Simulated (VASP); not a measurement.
# AlRu (Pm-3m) in VASP: further runs

The runs below take AlRu through single point, with PBEsol.

Program: VASP 6.6.1. These are calculated values, not measurements. Logs are shortened: lines on timing, memory, paths and dates and some standing lists are left out, and cuts for length are marked.

**1. The cell of the first run**

Symmetry: Pm-3m, No. 221, cubic system. Conventional cell: a = 2.992 Å, b = 2.992 Å, c = 2.992 Å, α = 90.00°, β = 90.00°, γ = 90.00°. Al (site symmetry m-3m) has 8 Ru at 2.59 Å and 6 Al at 2.99 Å within 3.4 Å. Ru (site symmetry m-3m) has 8 Al at 2.59 Å and 6 Ru at 2.99 Å within 3.4 Å.

**2. Single point, PBEsol**

File INCAR:

```
ALGO = Normal
EDIFF = 1E-6
ENCUT = 500
GGA = PS
GGA_COMPAT = F
ISIF = 2
ISMEAR = 0
LASPH = T
LCHARG = F
LREAL = F
LWAVE = F
NBANDS = 16
NELM = 120
PREC = Accurate
SIGMA = 0.1
```

File KPOINTS:

```
k-points
0
Gamma
  6 6 6
```

File POSCAR:

```
AlRu
1.0
    2.9916000000      0.0000000000      0.0000000000
    0.0000000000      2.9916000000      0.0000000000
    0.0000000000      0.0000000000      2.9916000000
Al Ru
1 1
Direct
    0.0000000000      0.0000000000      0.0000000000
    0.5000000000      0.5000000000      0.5000000000
```

Potentials or basis: VASP PAW PBE potentials, release 64 (Al, Ru_pv).

Launch:

```bash
cat potpaw_PBE.64/Al/POTCAR potpaw_PBE.64/Ru_pv/POTCAR > POTCAR
mpirun -np 1 vasp_std > vasp.out
```

OUTCAR:

```text
EDIFF = 1E-6
   ENCUT = 500
   GGA = PS
   ISIF = 2
   ISMEAR = 0
   LASPH = T
   LREAL = F
   NELM = 120
   PREC = Accurate

 ion  position               nearest neighbor table
   1  0.000  0.000  0.000-   2 2.59   2 2.59   2 2.59   2 2.59   2 2.59   2 2.59   2 2.59   2 2.59

   2  0.500  0.500  0.500-   1 2.59   1 2.59   1 2.59   1 2.59   1 2.59   1 2.59   1 2.59   1 2.59

  LATTYP: Found a simple cubic cell.
 ALAT       =     2.9916000000

  Lattice vectors:

 A1 = (   2.9916000000,   0.0000000000,   0.0000000000)
 A2 = (   0.0000000000,   2.9916000000,   0.0000000000)
 A3 = (   0.0000000000,   0.0000000000,   2.9916000000)

Analysis of symmetry for initial positions (statically):
=====================================================================
 Subroutine PRICEL returns:
 Original cell was already a primitive cell.

 Routine SETGRP: Setting up the symmetry group for a
 simple cubic supercell.

 Subroutine GETGRP returns: Found 48 space group operations
 (whereof 48 operations were pure point group operations)
 out of a pool of 48 trial point group operations.

The static configuration has the point symmetry O_h .

Analysis of symmetry for dynamics (positions and initial velocities):
=====================================================================
 Subroutine PRICEL returns:
 Original cell was already a primitive cell.

 Routine SETGRP: Setting up the symmetry group for a
 simple cubic supercell.

 Subroutine GETGRP returns: Found 48 space group operations
 (whereof 48 operations were pure point group operations)
 out of a pool of 48 trial point group operations.

The dynamic configuration has the point symmetry O_h .

 Subroutine INISYM returns: Found 48 space group operations
 (whereof 48 operations are pure point group operations),
 and found     1 'primitive' translations

----------------------------------------------------------------------------------------

                                     Primitive cell

  volume of cell :      26.7738

  direct lattice vectors                    reciprocal lattice vectors
     2.991600000  0.000000000  0.000000000     0.334269287  0.000000000  0.000000000
     0.000000000  2.991600000  0.000000000     0.000000000  0.334269287  0.000000000
     0.000000000  0.000000000  2.991600000     0.000000000  0.000000000  0.334269287

  length of vectors
     2.991600000  2.991600000  2.991600000     0.334269287  0.334269287  0.334269287

  position of ions in fractional coordinates (direct lattice)
     0.000000000  0.000000000  0.000000000
     0.500000000  0.500000000  0.500000000

  ion indices of the primitive-cell ions
   primitive index   ion index
                 1           1
                 2           2

----------------------------------------------------------------------------------------

 KPOINTS: k-points

Automatic generation of k-mesh.
 Grid dimensions read from file:
 generate k-points for:    6    6    6

 Generating k-lattice:

  Cartesian coordinates                     Fractional coordinates (reciprocal lattice)
     0.055711548  0.000000000  0.000000000     0.166666667  0.000000000  0.000000000
     0.000000000  0.055711548  0.000000000     0.000000000  0.166666667  0.000000000
     0.000000000  0.000000000  0.055711548     0.000000000  0.000000000  0.166666667

  Length of vectors
     0.055711548  0.055711548  0.055711548

  Shift w.r.t. Gamma in fractional coordinates (k-lattice)
     0.000000000  0.000000000  0.000000000

 Subroutine IBZKPT returns following result:
 ===========================================

 Found     20 irreducible k-points:

 Following reciprocal coordinates:
            Coordinates               Weight
  0.000000  0.000000  0.000000      1.000000
  0.166667  0.000000  0.000000      6.000000
  0.333333  0.000000  0.000000      6.000000
  0.500000  0.000000  0.000000      3.000000
  0.166667  0.166667  0.000000     12.000000
  0.333333  0.166667  0.000000     24.000000
[... 12 lines left out ...]
  0.500000  0.500000  0.333333      6.000000
  0.500000  0.500000  0.500000      1.000000
   k-points           NKPTS =     20   k-points in BZ     NKDIM =     20   number of bands    NBANDS=     16
   number of dos      NEDOS =    301   number of ions     NIONS =      2
   total plane-waves  NPLWV =  13824
   dimension x,y,z NGX =    24 NGY =   24 NGZ =   24
   dimension x,y,z NGXF=    48 NGYF=   48 NGZF=   48
   ions per type =               1   1
   NGX,Y,Z   is equivalent  to a cutoff of  13.34, 13.34, 13.34 a.u.
   NGXF,Y,Z  is equivalent  to a cutoff of  26.67, 26.67, 26.67 a.u.
 SYSTEM =  unknown system
   PREC   = accura    normal or accurate (medium, high low for compatibility)
   ISTART =      0    job   : 0-new  1-cont  2-samecut
   ICHARG =      2    charge: 1-file 2-atom 10-const
   ISPIN  =      1    spin polarized calculation?
   LNONCOLLINEAR =      F non collinear calculations
   LSORBIT =      F    spin-orbit coupling
   LASPH  =      T    aspherical Exc in radial PAW
   ENCUT  =  500.0 eV  36.75 Ry    6.06 a.u.   5.45  5.45  5.45*2*pi/ulx,y,z
   NELM   =    120;   NELMIN=  2; NELMDL= -5     # of ELM steps
   EDIFF  = 0.1E-05   stopping-criterion for ELM
   LREAL  =      F    real-space projection
   EDIFFG = 0.1E-04   stopping-criterion for IOM
   NSW    =      0    number of steps for IOM
   IBRION =     -1    ionic relax: 0-MD 1-quasi-New 2-CG
   NFREE  =      0    steps in history (QN), initial steepest desc. (CG)
   ISIF   =      2    stress and relaxation
   ISYM   =      2    0-nonsym 1-usesym 2-fastsym
   POTIM  = 0.5000    time-step for ionic-motion
   TEBEG  =    0.0;   TEEND  =   0.0 temperature during run
   PSTRESS=    0.0 pullay stress
   NELECT =      17.0000    total number of electrons
   NUPDOWN=      -1.0000    fix difference up-down
   EMIN   =  10.00;   EMAX   =-10.00  energy-range for DOS
   EFERMI =   0.00;   METHOD = LEGACY
   ISMEAR =     0;   SIGMA  =   0.10  broadening in eV -4-tet -1-fermi 0-gaus
   EFERMI_NEDOS =   21; number of points for ismear=-14 and -15
   IALGO  =     38    algorithm
   IMIX   =      4    mixing-type and parameters
     AMIX     =   0.40;   BMIX     =  1.00
     AMIX_MAG =   1.60;   BMIX_MAG =  1.00
  volume/ion in A,a.u.               =      13.39        90.34
  Fermi-wavevector in a.u.,A,eV,Ry     =   1.407087  2.659009 26.938090  1.979894
  Thomas-Fermi vector in A             =   2.529382
   LORBIT       =      0    0 simple, 1 ext, 2 COOP (PROOUT), +10 PAW based schemes
   GGA     = PS    functional components
   LHFCALC =     F    Hartree Fock is set to
   AEXX    =    0.0000 exact exchange contribution
   IVDW    =     0    specifies the selected vdW correction
   LEPSILON=     F    determine dielectric tensor
   LRPA    =     F    only Hartree local field effects (RPA)
 non-spin polarized calculation
 Gauss-broadening in eV      SIGMA  =   0.10
  energy-cutoff  :      500.00
  volume of cell :       26.77
 maximum number of plane-waves:       696
 NGX is ok and might be reduce to    24

 number of electron      16.9999995 magnetization

 Free energy of the ion-electron system (eV)
  ---------------------------------------------------
  ext. energy  EPLUGINS =         0.00000000
  ---------------------------------------------------
  free energy    TOTEN  =       -15.52137332 eV

  energy without entropy =      -15.50910340  energy(sigma->0) =      -15.51523836

 E-fermi :  10.4686     XC(G=0): -12.6892

 val. band max:       10.4071748165   @ k =   0.1667   0.1667   0.0000
 cond. band min:      10.4709897197   @ k =   0.3333   0.1667   0.0000
 fundamental gap:      0.0638149032
 Fermi energy:        10.4685759248

 k-point     1 :       0.0000    0.0000    0.0000
  band No.  band energies     occupation
      1     -31.1284      2.00000
      2     -31.1284      2.00000
      3     -31.1284      2.00000
      4       0.9114      2.00000
      5       7.0154      2.00000
      6       7.0154      2.00000
[... 8 lines left out ...]
     15      22.5481      0.00000
     16      25.6741      0.00000

 k-point     2 :       0.1667    0.0000    0.0000
  band No.  band energies     occupation
      1     -31.1815      2.00000
      2     -31.1239      2.00000
      3     -31.1239      2.00000
      4       1.4373      2.00000
      5       7.1469      2.00000
      6       7.1942      2.00000
[... 8 lines left out ...]
     15      22.8683      0.00000
     16      27.4281      0.00000

 k-point     3 :       0.3333    0.0000    0.0000
  band No.  band energies     occupation
      1     -31.2866      2.00000
      2     -31.1149      2.00000
      3     -31.1149      2.00000
      4       2.8892      2.00000
      5       6.7291      2.00000
      6       7.5919      2.00000
[... 8 lines left out ...]
     15      23.7041      0.00000
     16      25.5408      0.00000

 k-point     4 :       0.5000    0.0000    0.0000
  band No.  band energies     occupation
      1     -31.3385      2.00000
      2     -31.1105      2.00000
      3     -31.1105      2.00000
      4       4.7379      2.00000
      5       5.1181      2.00000
      6       7.8162      2.00000
[... 8 lines left out ...]
     15      23.3429      0.00000
     16      23.3429      0.00000
[... 248 lines left out ...]
 k-point    18 :       0.5000    0.3333    0.3333
  band No.  band energies     occupation
      1     -31.3006      2.00000
      2     -31.2468      2.00000
      3     -31.2446      2.00000
      4       5.4158      2.00000
      5       6.5381      2.00000
      6       6.6379      2.00000
[... 8 lines left out ...]
     15      21.7660      0.00000
     16      22.5511      0.00000

 k-point    19 :       0.5000    0.5000    0.3333
  band No.  band energies     occupation
      1     -31.2946      2.00000
      2     -31.2946      2.00000
      3     -31.2402      2.00000
      4       5.5247      2.00000
      5       6.3753      2.00000
      6       6.3753      2.00000
[... 8 lines left out ...]
     15      20.5592      0.00000
     16      22.5438      0.00000

 k-point    20 :       0.5000    0.5000    0.5000
  band No.  band energies     occupation
      1     -31.2889      2.00000
      2     -31.2889      2.00000
      3     -31.2889      2.00000
      4       5.9576      2.00000
      5       5.9576      2.00000
      6       5.9576      2.00000
[... 8 lines left out ...]
     15      19.1573      0.00000
     16      22.3357      0.00000

------------------------ aborting loop because EDIFF is reached ----------------------------------------

  FORCE on cell =-STRESS in cart. coord.  units (eV):
  Direction    XX          YY          ZZ          XY          YZ          ZX
  --------------------------------------------------------------------------------------
  -------------------------------------------------------------------------------------
  Total       -0.5504157     -0.5504157     -0.5504157      0.0000000      0.0000000     -0.0000000
  in kB      -32.9375123    -32.9375123    -32.9375123      0.0000000      0.0000000     -0.0000000
  external PRESSURE =     -32.9375123 kB  Pullay stress =       0.0000000 kB

 VOLUME and BASIS-vectors are now :
 -----------------------------------------------------------------------------
  energy-cutoff  :      500.00
  volume of cell :       26.77
      direct lattice vectors                 reciprocal lattice vectors
     2.991600000  0.000000000  0.000000000     0.334269287  0.000000000  0.000000000
     0.000000000  2.991600000  0.000000000     0.000000000  0.334269287  0.000000000
     0.000000000  0.000000000  2.991600000     0.000000000  0.000000000  0.334269287

 POSITION                                       TOTAL-FORCE (eV/Angst)
 -----------------------------------------------------------------------------------
      0.00000      0.00000      0.00000         0.000000      0.000000      0.000000
      1.49580      1.49580      1.49580         0.000000      0.000000      0.000000
 -----------------------------------------------------------------------------------
    total drift:                                0.000000     -0.000000     -0.000000

  FREE ENERGIE OF THE ION-ELECTRON SYSTEM (eV)
  ---------------------------------------------------
  free  energy   TOTEN  =       -15.5213733166 eV

  energy  without entropy=      -15.5091033976  energy(sigma->0) =      -15.51523836
```

It took 6.3 s on 1 thread of Intel Xeon 8481C, shared host; peak memory 0.14 GiB.

Results:

* Free energy: -15.5214 eV
* Pressure: -3.3 GPa
* Band gap on the k mesh: zero (an odd number of electrons rules out a gap without spin polarisation)

Levels at points of the mesh, in eV from the Fermi level:
```csv
k point,band 4,band 5,band 6,band 7,band 8,band 9,band 10,band 11,band 12,band 13
"(0.00, 0.00, 0.00)",-9.56,-3.45,-3.45,0.30,0.30,0.30,6.19,6.19,6.19,11.12
"(0.50, 0.00, 0.00)",-5.73,-5.35,-2.65,-1.48,-1.48,0.56,2.41,7.58,11.12,11.12
"(0.50, 0.50, 0.00)",-5.91,-2.96,-1.24,-1.24,-1.05,-1.05,1.66,5.40,6.39,10.72
"(0.50, 0.50, 0.50)",-4.51,-4.51,-4.51,1.76,1.76,2.72,4.23,4.23,4.23,8.69
```

Caveat: the cell stands under tension; the PAW data sets were made with another functional, which shifts forces and pressure a little.

**3. Single point, PBEsol**

This run uses another cell than the first one, of 13.18 Å³/atom.

File INCAR:

```
PREC = Accurate
ENCUT = 500
EDIFF = 1E-6
ISMEAR = 0
SIGMA = 0.1
LREAL = F
LASPH = T
NELM = 120
ALGO = Normal
ISIF = 2
LWAVE = F
LCHARG = T
GGA = PS
LELF = T
LVHAR = T
NBANDS = 16
GGA_COMPAT = F
```

File KPOINTS:

```
Automatic mesh
0
Gamma
  14 14 14
```

File POSCAR:

```
AlRu
1.0
    2.9763250904      0.0000000000      0.0000000000
    0.0000000000      2.9763250904      0.0000000000
    0.0000000000      0.0000000000      2.9763250904
Al Ru
1 1
Direct
    0.0000000000      0.0000000000      0.0000000000
    0.5000000000      0.5000000000      0.5000000000
```

Potentials or basis: VASP PAW PBE potentials, release 64 (Al, Ru_pv).

Launch:

```bash
cat potpaw_PBE.64/Al/POTCAR potpaw_PBE.64/Ru_pv/POTCAR > POTCAR
mpirun -np 1 vasp_std > vasp.out
```

It took 22 s on 1 thread of Intel Xeon 8481C, shared host; peak memory 0.17 GiB.

Results (log left out):

* Free energy: -15.5184 eV
* Pressure: 0.1 GPa
* Band gap on the k mesh: zero (an odd number of electrons rules out a gap without spin polarisation)

Levels at points of the mesh, in eV from the Fermi level:
```
           k point  band 5  band 6  band 7  band 8  band 9  band 10  band 11  band 12  band 13  band 14
(0.00, 0.00, 0.00)   -3.67   -3.67    0.20    0.20    0.20     6.15     6.15     6.15    11.09    11.09
(0.50, 0.00, 0.00)   -5.50   -2.85   -1.63   -1.63    0.46     2.34     7.44    11.08    11.08    12.00
(0.50, 0.50, 0.00)   -3.15   -1.38   -1.38   -1.19   -1.19     1.57     5.38     6.44    10.72    12.00
(0.50, 0.50, 0.50)   -4.72   -4.72    1.67    1.67    2.70     4.14     4.14     4.14     8.72     8.72
```

Caveat: the PAW data sets were made with another functional, which shifts forces and pressure a little.

The gap in the log of VASP goes by the Fermi energy; the results here count the filled bands.